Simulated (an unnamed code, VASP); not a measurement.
**One calculation of AlGa3N4, two programs**

```
Al Ga N
1.0
     4.24777    0.00893    0.09926
     0.00893    4.25790   -0.11376
     0.09926   -0.11376    4.64744
Al Ga N
1 3 4
Direct
  0.99477 0.00644 0.00966
  0.50945 0.50811 0.99870
  0.51517 0.00762 0.50897
  0.97827 0.49084 0.49745
  0.76425 0.76581 0.23908
  0.75172 0.23618 0.75716
  0.23411 0.76418 0.75218
  0.25226 0.22081 0.23680
```

Change from the starting cell: all atoms moved at random (sigma 0.06 Å a component), cell strained at random (sigma 0.03).

Alike in both runs: task single point; functional LDA; k mesh 6 × 6 × 6; occupations gaussian, width 0.05 eV; no spin polarisation.

|  | VASP | unnamed code |
| --- | --- | --- |
| version | VASP 6.6.1 | unnamed code |
| potentials or method | VASP PAW LDA potentials, release 64 (Al, Ga_d, N) | scalar-relativistic, plane waves, PAW |
| plane-wave cutoff (eV) | 520 | 420 |
| valence electrons in the cell | 62 | 62 |

|  | VASP | unnamed code | unnamed code less VASP |
| --- | --- | --- | --- |
| gap on the k mesh at the Fermi level (eV) | 2.29 | 2.29 | -0.003 |
| least direct gap on the mesh (eV) | 2.29 | 2.29 | -0.003 |
| pressure (GPa) | 9.6 | 8.4 | -1.19 |
| traceless stress, the component that is largest in VASP (GPa) | 11.19 | 11.01 | -0.187 |
| rms of the force components (eV/Å) | 1.199 | 1.186 | -0.0136 |

LDA's correlation is that of Perdew and Zunger in VASP and of Perdew and Wang (1992) in the unnamed code. Atom by atom the forces differ by 0.022 eV/Å (rms over components).

Cost of the runs:

- unnamed code: 22 s of wall time on 2 threads of an AMD EPYC 7R43 (Zen 3), started by `dft run input.yaml --threads 2 --pin off --max-ram 5120MiB --backend cpu --events-out ev --progress --plain --runs-dir out`.

Each run was timed once on a shared host, so it is rough. A time includes anything else that the run computed. The unnamed code was a development build. These times show the scale of the cost.
